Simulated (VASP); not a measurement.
# Ta (Im-3m) in VASP: further runs

Runs on Ta. Level: PBE. Tasks: single point.

Everything below comes from runs of VASP 6.6.1. Logs are shortened: lines on timing, memory, paths and dates and some standing lists are left out, and cuts for length are marked.

**1. The cell of the first run**

It takes space group Im-3m (No. 229, cubic). Conventional cell: a = 3.319 Å, b = 3.319 Å, c = 3.319 Å, α = 90.00°, β = 90.00°, γ = 90.00°. Within 3.8 Å of Ta (site symmetry m-3m) lie 14 Ta at 2.87 to 3.32 Å.

**2. Single point, PBE**

Input file INCAR:

```
SYSTEM = Ta
PREC     = Accurate       ! precision mode
ENCUT    = 500            ! plane-wave cutoff, eV
EDIFF    = 1E-6           ! SCF threshold, eV
ISMEAR   = 0              ! smearing method
SIGMA    = 0.05           ! smearing width, eV
LREAL    = .False.        ! projectors in reciprocal space
LASPH    = .True.         ! aspherical terms in the spheres
NELM     = 120            ! most SCF steps
ALGO     = Normal         ! electronic algorithm
ISIF     = 2              ! what is computed and relaxed
LWAVE    = .False.        ! write WAVECAR
LCHARG   = .True.         ! write CHGCAR
GGA      = PE             ! functional
LELF     = .True.         ! ELF
LVHAR    = .True.       
NBANDS   = 12             ! bands
GGA_COMPAT= .False.
```

Input file KPOINTS:

```
Automatic mesh
0
Gamma
  14 14 14
  0 0 0
```

Input file POSCAR:

```
Ta
1.0
   -1.6594539134      1.6594539134      1.6594539134
    1.6594539134     -1.6594539134      1.6594539134
    1.6594539134      1.6594539134     -1.6594539134
Ta
1
Direct
    0.0000000000      0.0000000000      0.0000000000
```

Potentials or basis: VASP PAW PBE potentials, release 64 (Ta_pv).

On the command line:

```console
> cat potpaw_PBE.64/Ta_pv/POTCAR > POTCAR
> mpirun -np 1 vasp_std > vasp.out
```

OUTCAR:

```text
SYSTEM = Ta
   PREC = Accurate
   ENCUT = 500
   EDIFF = 1E-6
   ISMEAR = 0
   LREAL = .False.
   LASPH = .True.
   NELM = 120
   ISIF = 2
   GGA = PE

 ion  position               nearest neighbor table
   1  0.000  0.000  0.000-

  LATTYP: Found a body centered cubic cell.
 ALAT       =     3.3189078268

  Lattice vectors:

 A1 = (  -1.6594539134,   1.6594539134,   1.6594539134)
 A2 = (   1.6594539134,  -1.6594539134,   1.6594539134)
 A3 = (   1.6594539134,   1.6594539134,  -1.6594539134)

Analysis of symmetry for initial positions (statically):
=====================================================================
 Subroutine PRICEL returns:
 Original cell was already a primitive cell.

 Routine SETGRP: Setting up the symmetry group for a
 body centered cubic supercell.

 Subroutine GETGRP returns: Found 48 space group operations
 (whereof 48 operations were pure point group operations)
 out of a pool of 48 trial point group operations.

The static configuration has the point symmetry O_h .

Analysis of symmetry for dynamics (positions and initial velocities):
=====================================================================
 Subroutine PRICEL returns:
 Original cell was already a primitive cell.

 Routine SETGRP: Setting up the symmetry group for a
 body centered cubic supercell.

 Subroutine GETGRP returns: Found 48 space group operations
 (whereof 48 operations were pure point group operations)
 out of a pool of 48 trial point group operations.

The dynamic configuration has the point symmetry O_h .

 Subroutine INISYM returns: Found 48 space group operations
 (whereof 48 operations are pure point group operations),
 and found     1 'primitive' translations

----------------------------------------------------------------------------------------

                                     Primitive cell

  volume of cell :      18.2791

  direct lattice vectors                    reciprocal lattice vectors
    -1.659453913  1.659453913  1.659453913     0.000000000  0.301303939  0.301303939
     1.659453913 -1.659453913  1.659453913     0.301303939  0.000000000  0.301303939
     1.659453913  1.659453913 -1.659453913     0.301303939  0.301303939  0.000000000

  length of vectors
     2.874258491  2.874258491  2.874258491     0.426108116  0.426108116  0.426108116

  position of ions in fractional coordinates (direct lattice)
     0.000000000  0.000000000  0.000000000

[... 82 lines left out ...]
   ISYM   =      2    0-nonsym 1-usesym 2-fastsym
   POTIM  = 0.5000    time-step for ionic-motion
   TEBEG  =    0.0;   TEEND  =   0.0 temperature during run
   PSTRESS=    0.0 pullay stress
   NELECT =      11.0000    total number of electrons
   NUPDOWN=      -1.0000    fix difference up-down
   EMIN   =  10.00;   EMAX   =-10.00  energy-range for DOS
   EFERMI =   0.00;   METHOD = LEGACY
   ISMEAR =     0;   SIGMA  =   0.05  broadening in eV -4-tet -1-fermi 0-gaus
   EFERMI_NEDOS =   21; number of points for ismear=-14 and -15
   IALGO  =     38    algorithm
   IMIX   =      4    mixing-type and parameters
     AMIX     =   0.40;   BMIX     =  1.00
     AMIX_MAG =   1.60;   BMIX_MAG =  1.00
  volume/ion in A,a.u.               =      18.28       123.35
  Fermi-wavevector in a.u.,A,eV,Ry     =   1.382146  2.611877 25.991578  1.910327
  Thomas-Fermi vector in A             =   2.506864
   LORBIT       =      0    0 simple, 1 ext, 2 COOP (PROOUT), +10 PAW based schemes
   GGA     = PE    functional components
   LHFCALC =     F    Hartree Fock is set to
   AEXX    =    0.0000 exact exchange contribution
   IVDW    =     0    specifies the selected vdW correction
   LEPSILON=     F    determine dielectric tensor
   LRPA    =     F    only Hartree local field effects (RPA)
 non-spin polarized calculation
 Gauss-broadening in eV      SIGMA  =   0.05
  energy-cutoff  :      500.00
  volume of cell :       18.28
 maximum number of plane-waves:       476
 NGX is ok and might be reduce to    24

 number of electron      11.0000001 magnetization

 Free energy of the ion-electron system (eV)
  ---------------------------------------------------
  ext. energy  EPLUGINS =         0.00000000
  ---------------------------------------------------
  free energy    TOTEN  =       -11.81989114 eV

  energy without entropy =      -11.81866627  energy(sigma->0) =      -11.81927871

 E-fermi :   5.3541     XC(G=0): -12.5431

 val. band max:        5.3369398288   @ k =  -0.3571   0.4286   0.1429
 cond. band min:       5.3626796655   @ k =   0.3571   0.1429   0.1429
 fundamental gap:      0.0257398367
 Fermi energy:         5.3541415504

 k-point     1 :       0.0000    0.0000    0.0000
  band No.  band energies     occupation
      1     -27.7644      2.00000
      2     -27.7644      2.00000
      3     -27.7644      2.00000
      4      -2.4921      2.00000
      5       6.1009      0.00000
      6       6.1009      0.00000
      7       6.1009      0.00000
      8       9.3222      0.00000
      9       9.3222      0.00000
     10      20.0126      0.00000
     11      20.3088      0.00000
     12      20.3088      0.00000
[... 331 lines left out ...]
 k-point    24 :       0.3571    0.2857    0.0000
  band No.  band energies     occupation
      1     -28.6222      2.00000
      2     -28.4514      2.00000
      3     -27.9043      2.00000
      4       2.8557      2.00000
      5       4.1293      2.00000
      6       4.6603      2.00000
      7       9.5294      0.00000
      8      10.0893      0.00000
      9      14.1409      0.00000
     10      16.2684      0.00000
     11      18.0441      0.00000
     12      20.0170      0.00000

 [... further k-points ...]

------------------------ aborting loop because EDIFF is reached ----------------------------------------

  FORCE on cell =-STRESS in cart. coord.  units (eV):
  Direction    XX          YY          ZZ          XY          YZ          ZX
  --------------------------------------------------------------------------------------
  -------------------------------------------------------------------------------------
  Total        0.0067912      0.0067912      0.0067912     -0.0000000     -0.0000000      0.0000000
  in kB        0.5952519      0.5952519      0.5952519     -0.0000000     -0.0000000      0.0000000
  external PRESSURE =       0.5952519 kB  Pullay stress =       0.0000000 kB

 VOLUME and BASIS-vectors are now :
 -----------------------------------------------------------------------------
  energy-cutoff  :      500.00
  volume of cell :       18.28
      direct lattice vectors                 reciprocal lattice vectors
    -1.659453913  1.659453913  1.659453913     0.000000000  0.301303939  0.301303939
     1.659453913 -1.659453913  1.659453913     0.301303939  0.000000000  0.301303939
     1.659453913  1.659453913 -1.659453913     0.301303939  0.301303939  0.000000000

 POSITION                                       TOTAL-FORCE (eV/Angst)
 -----------------------------------------------------------------------------------
      0.00000      0.00000      0.00000        -0.000000      0.000000      0.000000
 -----------------------------------------------------------------------------------
    total drift:                               -0.000000      0.000000     -0.000000

  FREE ENERGIE OF THE ION-ELECTRON SYSTEM (eV)
  ---------------------------------------------------
  free  energy   TOTEN  =       -11.8198911390 eV

  energy  without entropy=      -11.8186662718  energy(sigma->0) =      -11.81927871
```

It took 12 s on 1 thread of Intel Xeon (Emerald Rapids), shared host; peak memory 0.15 GiB.

What came out:

* Free energy: -11.8199 eV
* Pressure: 0.1 GPa
* Band gap on the k mesh: zero (an odd number of electrons rules out a gap without spin polarisation)

Caveat: spin-orbit coupling is left out, which moves the levels of the heavy elements.

**3. Single point, PBE**

Input file INCAR:

```
SYSTEM = Ta
  ALGO = Normal
  EDIFF = 1E-6
  ENCUT = 500
  GGA = PE
  GGA_COMPAT = .False.
  ISIF = 2
  ISMEAR = 0
  LASPH = .True.
  LCHARG = .True.
  LELF = .True.
  LREAL = .False.
  LVHAR = .True.
  LWAVE = .False.
  NBANDS = 12
  NELM = 120
  PREC = Accurate
  SIGMA = 0.05
```

Input file KPOINTS:

```
k-points
0
Gamma
  28 28 28
  0 0 0
```

POSCAR is that of step 2.

Potentials or basis: VASP PAW PBE potentials, release 64 (Ta_pv).

On the command line:

```console
> cat potpaw_PBE.64/Ta_pv/POTCAR > POTCAR
> mpirun -np 1 vasp_std > vasp.out
```

Run time: 93 s. Hardware: 1 thread of Intel Xeon (Emerald Rapids), shared host; peak memory 0.24 GiB.

The run converged. Its results:

| Property | Result |
| --- | --- |
| Free energy | -11.8128 eV |
| Pressure | 0.1 GPa |
| Band gap on the k mesh | zero (an odd number of electrons rules out a gap without spin polarisation) |

Levels at points of the mesh, in eV from the Fermi level:
```csv
k point,band 3,band 4,band 5,band 6,band 7,band 8,band 9,band 10
"(0.00, 0.00, 0.00)",-33.12,-7.85,0.75,0.75,0.75,3.97,3.97,14.66
"(0.50, 0.00, 0.00)",-33.13,-4.30,-1.49,1.53,3.84,4.85,7.66,11.50
"(0.50, 0.50, 0.50)",-33.90,-3.70,-3.70,6.73,6.73,6.73,8.53,8.53
```

Caveat: spin-orbit coupling is left out, which moves the levels of the heavy elements.

The gap in the log of VASP goes by the Fermi energy; the results here count the filled bands.